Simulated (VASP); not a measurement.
# Hg in VASP: notebook

Runs on Hg. Level: PBE. Tasks: single point.

All numbers are computed with VASP 6.6.1; they aren't measurements. Logs are shortened: lines on timing, memory, paths and dates and some standing lists are left out, and cuts for length are marked.

### Step 1. The cell of the first run

Symmetry: P6_3/mmc, No. 194, hexagonal system. The conventional cell has a = 3.462 Å, b = 3.462 Å, c = 5.488 Å, α = 90.00°, β = 90.00°, γ = 120.00°. Hg (site symmetry -6m2) has 12 Hg at 3.39 to 3.46 Å within 4.5 Å.

### Step 2. Single point, PBE

Input file INCAR:

```
SYSTEM = Hg
PREC = Accurate ; ENCUT = 520
EDIFF = 1E-6 ; ISMEAR = -1
SIGMA = 0.05 ; LREAL = .FALSE.
LASPH = .TRUE. ; NELM = 100
ALGO = Fast ; ISIF = 2
LWAVE = .FALSE. ; LCHARG = .FALSE.
GGA = PE ; NBANDS = 19
```

Input file KPOINTS:

```
regular mesh
0
G
  9 9 5
  0 0 0
```

Input file POSCAR:

```
Hg
1.0
    3.4618096384      0.0000000000      0.0000000000
   -1.7309048192      2.9980150899      0.0000000000
    0.0000000000      0.0000000000      5.4875482800
Hg
2
Direct
    0.3333333333      0.6666666667      0.2500000000
    0.6666666667      0.3333333333      0.7500000000
```

Potentials or basis: VASP PAW PBE potentials, release 64 (Hg).

On the command line:

```console
$ cat potpaw_PBE.64/Hg/POTCAR > POTCAR
$ mpirun -np 1 vasp_std > vasp.out
```

OUTCAR:

```text
SYSTEM = Hg
   PREC = Accurate
   ENCUT = 520
   EDIFF = 1E-6
   ISMEAR = -1
   LREAL = .FALSE.
   LASPH = .TRUE.
   NELM = 100
   ISIF = 2
   GGA = PE

 ion  position               nearest neighbor table
   1  0.333  0.667  0.250-   2 3.39   2 3.39   2 3.39   2 3.39   2 3.39   2 3.39
   2  0.667  0.333  0.750-   1 3.39   1 3.39   1 3.39   1 3.39   1 3.39   1 3.39

  LATTYP: Found a hexagonal cell.
 ALAT       =     3.4618096384
 C/A-ratio  =     1.5851675433

  Lattice vectors:

 A1 = (   3.4618096384,   0.0000000000,   0.0000000000)
 A2 = (  -1.7309048192,   2.9980150899,   0.0000000000)
 A3 = (   0.0000000000,   0.0000000000,   5.4875482800)

Analysis of symmetry for initial positions (statically):
=====================================================================
 Subroutine PRICEL returns:
 Original cell was already a primitive cell.

 Routine SETGRP: Setting up the symmetry group for a
 hexagonal supercell.

 Subroutine GETGRP returns: Found 24 space group operations
 (whereof 12 operations were pure point group operations)
 out of a pool of 24 trial point group operations.

The static configuration has the point symmetry D_3d.
 The point group associated with its full space group is D_6h.

Analysis of symmetry for dynamics (positions and initial velocities):
=====================================================================
 Subroutine PRICEL returns:
 Original cell was already a primitive cell.

 Routine SETGRP: Setting up the symmetry group for a
 hexagonal supercell.

 Subroutine GETGRP returns: Found 24 space group operations
 (whereof 12 operations were pure point group operations)
 out of a pool of 24 trial point group operations.

The dynamic configuration has the point symmetry D_3d.
 The point group associated with its full space group is D_6h.

 Subroutine INISYM returns: Found 24 space group operations
 (whereof 12 operations are pure point group operations),
 and found     1 'primitive' translations

----------------------------------------------------------------------------------------

                                     Primitive cell

  volume of cell :      56.9528

  direct lattice vectors                    reciprocal lattice vectors
     3.461809638  0.000000000  0.000000000     0.288866259  0.166777012  0.000000000
    -1.730904819  2.998015090  0.000000000     0.000000000  0.333554025  0.000000000
     0.000000000  0.000000000  5.487548280     0.000000000  0.000000000  0.182230743

  length of vectors
     3.461809638  3.461809638  5.487548280     0.333554025  0.333554025  0.182230743

  position of ions in fractional coordinates (direct lattice)
[... 79 lines left out ...]
   EDIFF  = 0.1E-05   stopping-criterion for ELM
   LREAL  =      F    real-space projection
   EDIFFG = 0.1E-04   stopping-criterion for IOM
   NSW    =      0    number of steps for IOM
   IBRION =     -1    ionic relax: 0-MD 1-quasi-New 2-CG
   NFREE  =      0    steps in history (QN), initial steepest desc. (CG)
   ISIF   =      2    stress and relaxation
   ISYM   =      2    0-nonsym 1-usesym 2-fastsym
   POTIM  = 0.5000    time-step for ionic-motion
   TEBEG  =    0.0;   TEEND  =   0.0 temperature during run
   PSTRESS=    0.0 pullay stress
   NELECT =      24.0000    total number of electrons
   NUPDOWN=      -1.0000    fix difference up-down
   EMIN   =  10.00;   EMAX   =-10.00  energy-range for DOS
   EFERMI =   0.00;   METHOD = LEGACY
   ISMEAR =    -1;   SIGMA  =   0.05  broadening in eV -4-tet -1-fermi 0-gaus
   EFERMI_NEDOS =   21; number of points for ismear=-14 and -15
   IALGO  =     68    algorithm
   IMIX   =      4    mixing-type and parameters
     AMIX     =   0.40;   BMIX     =  1.00
     AMIX_MAG =   1.60;   BMIX_MAG =  1.00
  volume/ion in A,a.u.               =      28.48       192.17
  Fermi-wavevector in a.u.,A,eV,Ry     =   1.227364  2.319382 20.496128  1.506423
  Thomas-Fermi vector in A             =   2.362330
   LORBIT       =      0    0 simple, 1 ext, 2 COOP (PROOUT), +10 PAW based schemes
   GGA     = PE    functional components
   LHFCALC =     F    Hartree Fock is set to
   AEXX    =    0.0000 exact exchange contribution
   IVDW    =     0    specifies the selected vdW correction
   LEPSILON=     F    determine dielectric tensor
   LRPA    =     F    only Hartree local field effects (RPA)
 non-spin polarized calculation
 RMM-DIIS sequential band-by-band and
  energy-cutoff  :      520.00
  volume of cell :       56.95
 maximum number of plane-waves:      1553
 NGX is ok and might be reduce to    28

 number of electron      24.0000000 magnetization

 Free energy of the ion-electron system (eV)
  ---------------------------------------------------
  ext. energy  EPLUGINS =         0.00000000
  ---------------------------------------------------
  free energy    TOTEN  =        -0.35229588 eV

  energy without entropy =       -0.34991024  energy(sigma->0) =       -0.35110306

 E-fermi :   1.0211     XC(G=0):  -9.8335

 val. band max:        0.9994871504   @ k =   0.2222   0.2222   0.0000
 cond. band min:       1.0677715346   @ k =   0.1111   0.0000   0.0000
 fundamental gap:      0.0682843842
 Fermi energy:         1.0211430896

 k-point     1 :       0.0000    0.0000    0.0000
  band No.  band energies     occupation
      1      -6.2304      2.00000
      2      -5.6520      2.00000
      3      -5.0081      2.00000
      4      -5.0061      2.00000
      5      -5.0061      2.00000
      6      -4.9090      2.00000
[... 505 lines left out ...]
      6      -4.8990      2.00000
[... 11 lines left out ...]
     18       9.0411      0.00000
     19      11.4005      0.00000

 [... further k-points ...]

------------------------ aborting loop because EDIFF is reached ----------------------------------------

  FORCE on cell =-STRESS in cart. coord.  units (eV):
  Direction    XX          YY          ZZ          XY          YZ          ZX
  --------------------------------------------------------------------------------------
  -------------------------------------------------------------------------------------
  Total        0.3575616      0.3575616      0.4375886      0.0000000      0.0000000      0.0000000
  in kB       10.0587989     10.0587989     12.3100909      0.0000000      0.0000000      0.0000000
  external PRESSURE =      10.8092295 kB  Pullay stress =       0.0000000 kB

 VOLUME and BASIS-vectors are now :
 -----------------------------------------------------------------------------
  energy-cutoff  :      520.00
  volume of cell :       56.95
      direct lattice vectors                 reciprocal lattice vectors
     3.461809638  0.000000000  0.000000000     0.288866259  0.166777012  0.000000000
    -1.730904819  2.998015090  0.000000000     0.000000000  0.333554025  0.000000000
     0.000000000  0.000000000  5.487548280     0.000000000  0.000000000  0.182230743

 POSITION                                       TOTAL-FORCE (eV/Angst)
 -----------------------------------------------------------------------------------
     -0.00000      1.99868      1.37189         0.000000     -0.000000      0.000000
      1.73090      0.99934      4.11566        -0.000000      0.000000     -0.000000
 -----------------------------------------------------------------------------------
    total drift:                               -0.000000      0.000000     -0.000000

  FREE ENERGIE OF THE ION-ELECTRON SYSTEM (eV)
  ---------------------------------------------------
  free  energy   TOTEN  =        -0.3522958761 eV

  energy  without entropy=       -0.3499102357  energy(sigma->0) =       -0.35110306
```

OSZICAR:

```text
N       E                     dE             d eps       ncg     rms          rms(c)
DAV:   1     0.177047607996E+03    0.17705E+03   -0.12236E+04  1368   0.119E+03
DAV:   2     0.412767852756E+01   -0.17292E+03   -0.16481E+03  1443   0.306E+02
DAV:   3    -0.371246821543E+00   -0.44989E+01   -0.44851E+01  1554   0.539E+01
DAV:   4    -0.379387713233E+00   -0.81409E-02   -0.81402E-02  1502   0.230E+00
DAV:   5    -0.379401982999E+00   -0.14270E-04   -0.14270E-04  1535   0.896E-02    0.278E+00
RMM:   6    -0.353226455705E+00    0.26176E-01   -0.63400E-02  1381   0.205E+00    0.220E+00
RMM:   7    -0.352119853873E+00    0.11066E-02   -0.12756E-02  1419   0.743E-01    0.892E-01
RMM:   8    -0.352248536241E+00   -0.12868E-03   -0.16630E-03  1446   0.487E-01    0.491E-02
RMM:   9    -0.352283851814E+00   -0.35316E-04   -0.14683E-04  1490   0.993E-02    0.328E-02
RMM:  10    -0.352296218568E+00   -0.12367E-04   -0.38757E-05  1464   0.705E-02    0.759E-03
RMM:  11    -0.352295876098E+00    0.34247E-06   -0.20267E-06   994   0.123E-02
   1 F= -.35229588E+00 E0= -.35110306E+00  d E =-.238564E-02
```

Run time: 54 s. Hardware: 1 thread of AMD EPYC 7R43 (Zen 3), shared host; peak memory 0.15 GiB.

Results:

| Quantity | Value |
| --- | --- |
| Free energy | -0.3523 eV |
| Pressure | 1.1 GPa |
| Band gap on the k mesh | zero (bands 12 and 13 overlap by 0.31 eV) |

Levels at points of the mesh, in eV from the Fermi level:
```tsv
k point	band 10	band 11	band 12	band 13	band 14	band 15
(0.00, 0.00, 0.00)	-5.33	-5.33	-1.28	-0.33	11.04	11.04
```

Caveat: spin-orbit coupling is left out, which moves the levels of the heavy elements.

### Step 3. Single point, PBE (atoms moved at random)

Input file INCAR:

```
  ALGO = Fast
  EDIFF = 1E-7
  ENCUT = 520
  GGA = PE
  ISIF = 2
  ISMEAR = -1
  LASPH = True
  LCHARG = False
  LREAL = False
  LWAVE = False
  NBANDS = 19
  NELM = 60
  PREC = Accurate
  SIGMA = 0.05
```

Input file KPOINTS:

```
k-points
0
Gamma
  9 9 5
```

Input file POSCAR:

```
Hg
1.0
    3.4618096384      0.0000000000      0.0000000000
   -1.7309048192      2.9980150899      0.0000000000
    0.0000000000      0.0000000000      5.4875482800
Hg
2
Direct
    0.3419830000      0.6798660000      0.2416220000
    0.6693830000      0.3377790000      0.7537230000
```

Potentials or basis: VASP PAW PBE potentials, release 64 (Hg).

On the command line:

```console
$ cat potpaw_PBE.64/Hg/POTCAR > POTCAR
$ mpirun -np 1 vasp_std > vasp.out
```

It took 3.4 min on 1 thread of AMD EPYC 7R43 (Zen 3), shared host; peak memory 0.27 GiB.

It converged, with:

```yaml
Free_energy: -0.3490 eV
Pressure: 1.1 GPa
Largest_force: 0.098 eV/Å
Band_gap_on_the_k_mesh: zero (bands 12 and 13 overlap by 0.32 eV)
```

Forces in eV/Å, atoms in the order of the input:
```
Hg   0.000 -0.002  0.098
Hg   0.000  0.002 -0.098
```

Stress tensor (GPa, compression positive):
```
 0.99 -0.01  0.00
-0.01  1.06 -0.01
 0.00 -0.01  1.28
```

Levels at points of the mesh, in eV from the Fermi level:
```
           k point  band 9  band 10  band 11  band 12  band 13  band 14  band 15  band 16
(0.00, 0.00, 0.00)   -5.83    -5.35    -5.32    -1.28    -0.33    10.99    11.07    12.74
```

Caveat: the cell differs from its parent crystal (atoms moved at random); spin-orbit coupling is left out, which moves the levels of the heavy elements.

The gap in the log of VASP goes by the Fermi energy; the results here count the filled bands.